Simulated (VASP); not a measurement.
# TaAs3 (P6_3/mmc) in VASP: single point with PBE

Aim: the single point of TaAs3 with PBE.

All numbers are computed with VASP 6.6.1; they aren't measurements. Logs are shortened: lines on timing, memory, paths and dates and some standing lists are left out, and cuts for length are marked.

## Step 1: The cell of the first run

Symmetry: P6_3/mmc, No. 194, hexagonal system. The conventional cell has a = 7.300 Å, b = 7.300 Å, c = 4.832 Å, α = 90.00°, β = 90.00°, γ = 120.00°. Within 3.5 Å of Ta (site symmetry -6m2) lie 9 As at 2.66 to 2.87 Å. As (site symmetry mm2) has 4 As at 2.66 to 2.69 Å and 3 Ta at 2.66 to 2.87 Å within 3.5 Å.

The cell was generated, and may not be a known phase.

## Step 2: Single point, PBE

INCAR reads:

```
SYSTEM = TaAs3
PREC = Accurate
ENCUT = 500
EDIFF = 1E-6
ISMEAR = 0
SIGMA = 0.2
LREAL = .FALSE.
LASPH = .TRUE.
NELM = 120
ALGO = Normal
ISIF = 2
LWAVE = .FALSE.
LCHARG = .FALSE.
GGA = PE
NBANDS = 36
GGA_COMPAT = .FALSE.
```

KPOINTS reads:

```
regular mesh
0
G
  3 3 3
  0 0 0
```

POSCAR reads:

```
TaAs3
1.0
    7.2996835893      0.0000000000      0.0000000000
   -3.6498417947      6.3217114279      0.0000000000
    0.0000000000      0.0000000000      4.8317335773
Ta As
2 6
Direct
    0.3333333333      0.6666666667      0.7500000000
    0.6666666667      0.3333333333      0.2500000000
    0.4561065502      0.9122131003      0.2500000000
    0.0877868997      0.5438934498      0.2500000000
    0.4561065502      0.5438934498      0.2500000000
    0.5438934498      0.0877868997      0.7500000000
    0.9122131003      0.4561065502      0.7500000000
    0.5438934498      0.4561065502      0.7500000000
```

Potentials or basis: VASP PAW PBE potentials, release 64 (Ta_pv, As).

Started as:

```bash
> cat potpaw_PBE.64/Ta_pv/POTCAR potpaw_PBE.64/As/POTCAR > POTCAR
> mpirun -np 1 vasp_std > vasp.out
```

OUTCAR:

```text
SYSTEM = TaAs3
   PREC = Accurate
   ENCUT = 500
   EDIFF = 1E-6
   ISMEAR = 0
   LREAL = .FALSE.
   LASPH = .TRUE.
   NELM = 120
   ISIF = 2
   GGA = PE

 ion  position               nearest neighbor table
   1  0.333  0.667  0.750-   7 2.66   6 2.66   8 2.66   4 2.87   4 2.87   3 2.87   3 2.87   5 2.87
                             5 2.87
   2  0.667  0.333  0.250-   4 2.66   3 2.66   5 2.66   7 2.87   7 2.87   6 2.87   6 2.87   8 2.87
                             8 2.87
   3  0.456  0.912  0.250-   6 2.66   6 2.66   2 2.66   4 2.69   5 2.69   1 2.87   1 2.87
   4  0.088  0.544  0.250-   7 2.66   7 2.66   2 2.66   3 2.69   5 2.69   1 2.87   1 2.87
   5  0.456  0.544  0.250-   8 2.66   8 2.66   2 2.66   4 2.69   3 2.69   1 2.87   1 2.87
   6  0.544  0.088  0.750-   3 2.66   3 2.66   1 2.66   7 2.69   8 2.69   2 2.87   2 2.87
   7  0.912  0.456  0.750-   4 2.66   4 2.66   1 2.66   6 2.69   8 2.69   2 2.87   2 2.87
   8  0.544  0.456  0.750-   5 2.66   5 2.66   1 2.66   7 2.69   6 2.69   2 2.87   2 2.87

  LATTYP: Found a hexagonal cell.
 ALAT       =     7.2996835893
 C/A-ratio  =     0.6619100017

  Lattice vectors:

 A1 = (   7.2996835893,   0.0000000000,   0.0000000000)
 A2 = (  -3.6498417947,   6.3217114279,   0.0000000000)
 A3 = (   0.0000000000,   0.0000000000,   4.8317335773)

Analysis of symmetry for initial positions (statically):
=====================================================================
 Subroutine PRICEL returns:
 Original cell was already a primitive cell.

 Routine SETGRP: Setting up the symmetry group for a
 hexagonal supercell.

 Subroutine GETGRP returns: Found 24 space group operations
 (whereof 12 operations were pure point group operations)
 out of a pool of 24 trial point group operations.

The static configuration has the point symmetry D_3d.
 The point group associated with its full space group is D_6h.

Analysis of symmetry for dynamics (positions and initial velocities):
=====================================================================
 Subroutine PRICEL returns:
 Original cell was already a primitive cell.

 Routine SETGRP: Setting up the symmetry group for a
 hexagonal supercell.

 Subroutine GETGRP returns: Found 24 space group operations
 (whereof 12 operations were pure point group operations)
 out of a pool of 24 trial point group operations.

The dynamic configuration has the point symmetry D_3d.
 The point group associated with its full space group is D_6h.

 Subroutine INISYM returns: Found 24 space group operations
 (whereof 12 operations are pure point group operations),
 and found     1 'primitive' translations

----------------------------------------------------------------------------------------

                                     Primitive cell

  volume of cell :     222.9676

  direct lattice vectors                    reciprocal lattice vectors
     7.299683589  0.000000000  0.000000000     0.136992239  0.079092506  0.000000000
    -3.649841795  6.321711428  0.000000000     0.000000000  0.158185012  0.000000000
     0.000000000  0.000000000  4.831733577     0.000000000  0.000000000  0.206965054

  length of vectors
     7.299683589  7.299683589  4.831733577     0.158185012  0.158185012  0.206965054

  position of ions in fractional coordinates (direct lattice)
     0.333333333  0.666666667  0.750000000
     0.666666667  0.333333333  0.250000000
     0.456106550  0.912213100  0.250000000
     0.087786900  0.543893450  0.250000000
     0.456106550  0.543893450  0.250000000
     0.543893450  0.087786900  0.750000000
     0.912213100  0.456106550  0.750000000
     0.543893450  0.456106550  0.750000000

  ion indices of the primitive-cell ions
   primitive index   ion index
                 1           1
                 2           2
                 3           3
                 4           4
                 5           5
                 6           6
                 7           7
                 8           8

----------------------------------------------------------------------------------------

 KPOINTS: regular mesh

Automatic generation of k-mesh.
 Grid dimensions read from file:
 generate k-points for:    3    3    3

 Generating k-lattice:

  Cartesian coordinates                     Fractional coordinates (reciprocal lattice)
     0.045664080  0.026364169  0.000000000     0.333333333  0.000000000  0.000000000
     0.000000000  0.052728337  0.000000000     0.000000000  0.333333333  0.000000000
     0.000000000  0.000000000  0.068988351     0.000000000  0.000000000  0.333333333

  Length of vectors
     0.052728337  0.052728337  0.068988351

  Shift w.r.t. Gamma in fractional coordinates (k-lattice)
     0.000000000  0.000000000  0.000000000

 Subroutine IBZKPT returns following result:
 ===========================================

 Found      6 irreducible k-points:

 Following reciprocal coordinates:
            Coordinates               Weight
  0.000000  0.000000  0.000000      1.000000
  0.333333  0.000000  0.000000      6.000000
  0.333333  0.333333  0.000000      2.000000
  0.000000  0.000000  0.333333      2.000000
  0.333333  0.000000  0.333333     12.000000
  0.333333  0.333333  0.333333      4.000000
   k-points           NKPTS =      6   k-points in BZ     NKDIM =      6   number of bands    NBANDS=     36
   number of dos      NEDOS =    301   number of ions     NIONS =      8
   total plane-waves  NPLWV = 104976
   dimension x,y,z NGX =    54 NGY =   54 NGZ =   36
   dimension x,y,z NGXF=   108 NGYF=  108 NGZF=   72
   ions per type =               2   6
   NGX,Y,Z   is equivalent  to a cutoff of  12.30, 12.30, 12.39 a.u.
   NGXF,Y,Z  is equivalent  to a cutoff of  24.60, 24.60, 24.77 a.u.
 SYSTEM =  TaAs3
   PREC   = accura    normal or accurate (medium, high low for compatibility)
   ISTART =      0    job   : 0-new  1-cont  2-samecut
   ICHARG =      2    charge: 1-file 2-atom 10-const
   ISPIN  =      1    spin polarized calculation?
   LNONCOLLINEAR =      F non collinear calculations
   LSORBIT =      F    spin-orbit coupling
   LASPH  =      T    aspherical Exc in radial PAW
   ENCUT  =  500.0 eV  36.75 Ry    6.06 a.u.  13.31 13.31  8.81*2*pi/ulx,y,z
   NELM   =    120;   NELMIN=  2; NELMDL= -5     # of ELM steps
   EDIFF  = 0.1E-05   stopping-criterion for ELM
   LREAL  =      F    real-space projection
   EDIFFG = 0.1E-04   stopping-criterion for IOM
   NSW    =      0    number of steps for IOM
   IBRION =     -1    ionic relax: 0-MD 1-quasi-New 2-CG
   NFREE  =      0    steps in history (QN), initial steepest desc. (CG)
   ISIF   =      2    stress and relaxation
   ISYM   =      2    0-nonsym 1-usesym 2-fastsym
   POTIM  = 0.5000    time-step for ionic-motion
   TEBEG  =    0.0;   TEEND  =   0.0 temperature during run
   PSTRESS=    0.0 pullay stress
   NELECT =      52.0000    total number of electrons
   NUPDOWN=      -1.0000    fix difference up-down
   EMIN   =  10.00;   EMAX   =-10.00  energy-range for DOS
   EFERMI =   0.00;   METHOD = LEGACY
   ISMEAR =     0;   SIGMA  =   0.20  broadening in eV -4-tet -1-fermi 0-gaus
   EFERMI_NEDOS =   21; number of points for ismear=-14 and -15
   IALGO  =     38    algorithm
   IMIX   =      4    mixing-type and parameters
     AMIX     =   0.40;   BMIX     =  1.00
     AMIX_MAG =   1.60;   BMIX_MAG =  1.00
  volume/ion in A,a.u.               =      27.87       188.08
  Fermi-wavevector in a.u.,A,eV,Ry     =   1.007694  1.904266 13.816001  1.015447
  Thomas-Fermi vector in A             =   2.140515
   LORBIT       =      0    0 simple, 1 ext, 2 COOP (PROOUT), +10 PAW based schemes
   GGA     = PE    functional components
   LHFCALC =     F    Hartree Fock is set to
   AEXX    =    0.0000 exact exchange contribution
   IVDW    =     0    specifies the selected vdW correction
   LEPSILON=     F    determine dielectric tensor
   LRPA    =     F    only Hartree local field effects (RPA)
 non-spin polarized calculation
 Gauss-broadening in eV      SIGMA  =   0.20
  energy-cutoff  :      500.00
  volume of cell :      222.97
 maximum number of plane-waves:      5676
 NGX is ok and might be reduce to    54

 number of electron      52.0000006 magnetization

 Free energy of the ion-electron system (eV)
  ---------------------------------------------------
  ext. energy  EPLUGINS =         0.00000000
  ---------------------------------------------------
  free energy    TOTEN  =       -49.05175159 eV

  energy without entropy =      -48.96642292  energy(sigma->0) =      -49.00908726

 E-fermi :   2.8152     XC(G=0):  -8.5051

 val. band max:        2.6344440652   @ k =   0.0000   0.0000   0.0000
 cond. band min:       2.8468664825   @ k =   0.3333   0.0000   0.3333
 fundamental gap:      0.2124224173
 Fermi energy:         2.8152349819

 k-point     1 :       0.0000    0.0000    0.0000
  band No.  band energies     occupation
      1     -32.0612      2.00000
      2     -32.0612      2.00000
      3     -32.0554      2.00000
      4     -32.0554      2.00000
      5     -31.9434      2.00000
      6     -31.9401      2.00000
[... 28 lines left out ...]
     35       6.3320      0.00000
     36       6.7300      0.00000

 k-point     2 :       0.3333    0.0000    0.0000
  band No.  band energies     occupation
      1     -32.0614      2.00000
      2     -32.0601      2.00000
      3     -32.0566      2.00000
      4     -32.0553      2.00000
      5     -31.9427      2.00000
      6     -31.9408      2.00000
[... 28 lines left out ...]
     35       6.1510      0.00000
     36       6.2269      0.00000

 k-point     3 :       0.3333    0.3333    0.0000
  band No.  band energies     occupation
      1     -32.0616      2.00000
      2     -32.0584      2.00000
      3     -32.0584      2.00000
      4     -32.0551      2.00000
      5     -31.9418      2.00000
      6     -31.9418      2.00000
[... 28 lines left out ...]
     35       5.6426      0.00000
     36       6.6188      0.00000

 k-point     4 :       0.0000    0.0000    0.3333
  band No.  band energies     occupation
      1     -32.0595      2.00000
      2     -32.0595      2.00000
      3     -32.0566      2.00000
      4     -32.0566      2.00000
      5     -31.9469      2.00000
      6     -31.9453      2.00000
[... 28 lines left out ...]
     35       5.7662      0.00000
     36       6.0415      0.00000

 k-point     5 :       0.3333    0.0000    0.3333
  band No.  band energies     occupation
      1     -32.0596      2.00000
      2     -32.0589      2.00000
      3     -32.0572      2.00000
      4     -32.0565      2.00000
      5     -31.9465      2.00000
      6     -31.9456      2.00000
[... 28 lines left out ...]
     35       6.1293      0.00000
     36       6.1626      0.00000

 k-point     6 :       0.3333    0.3333    0.3333
  band No.  band energies     occupation
      1     -32.0596      2.00000
      2     -32.0581      2.00000
      3     -32.0581      2.00000
      4     -32.0564      2.00000
      5     -31.9461      2.00000
      6     -31.9461      2.00000
[... 28 lines left out ...]
     35       6.0557      0.00000
     36       6.0557      0.00000

------------------------ aborting loop because EDIFF is reached ----------------------------------------

  FORCE on cell =-STRESS in cart. coord.  units (eV):
  Direction    XX          YY          ZZ          XY          YZ          ZX
  --------------------------------------------------------------------------------------
  -------------------------------------------------------------------------------------
  Total        0.3701758      0.3701758      0.3801406     -0.0000000      0.0000000      0.0000000
  in kB        2.6599714      2.6599714      2.7315753     -0.0000000      0.0000000      0.0000000
  external PRESSURE =       2.6838394 kB  Pullay stress =       0.0000000 kB

 VOLUME and BASIS-vectors are now :
 -----------------------------------------------------------------------------
  energy-cutoff  :      500.00
  volume of cell :      222.97
      direct lattice vectors                 reciprocal lattice vectors
     7.299683589  0.000000000  0.000000000     0.136992239  0.079092506  0.000000000
    -3.649841795  6.321711428  0.000000000     0.000000000  0.158185012  0.000000000
     0.000000000  0.000000000  4.831733577     0.000000000  0.000000000  0.206965054

 POSITION                                       TOTAL-FORCE (eV/Angst)
 -----------------------------------------------------------------------------------
     -0.00000      4.21447      3.62380         0.000000      0.000000      0.000000
      3.64984      2.10724      1.20793        -0.000000      0.000000      0.000000
      0.00000      5.76675      1.20793         0.000000     -0.001683     -0.000000
     -1.34431      3.43834      1.20793         0.001458      0.000841      0.000000
      1.34431      3.43834      1.20793        -0.001458      0.000841      0.000000
      3.64984      0.55496      3.62380        -0.000000      0.001683      0.000000
      4.99415      2.88337      3.62380        -0.001458     -0.000841      0.000000
      2.30553      2.88337      3.62380         0.001458     -0.000841     -0.000000
 -----------------------------------------------------------------------------------
    total drift:                               -0.000000      0.000000      0.000000

  FREE ENERGIE OF THE ION-ELECTRON SYSTEM (eV)
  ---------------------------------------------------
  free  energy   TOTEN  =       -49.0517515921 eV

  energy  without entropy=      -48.9664229202  energy(sigma->0) =      -49.00908726
```

It took 75 s on 1 thread of Intel Xeon 8481C, shared host; peak memory 0.32 GiB.

What came out:

* Free energy: -49.0518 eV
* Pressure: 0.3 GPa
* Band gap on the k mesh: zero (bands 26 and 27 overlap by 0.30 eV)

Caveat: the k points lie up to 0.43 Å⁻¹ apart; spin-orbit coupling is left out, which moves the levels of the heavy elements.

The gap in the log of VASP goes by the Fermi energy; the results here count the filled bands.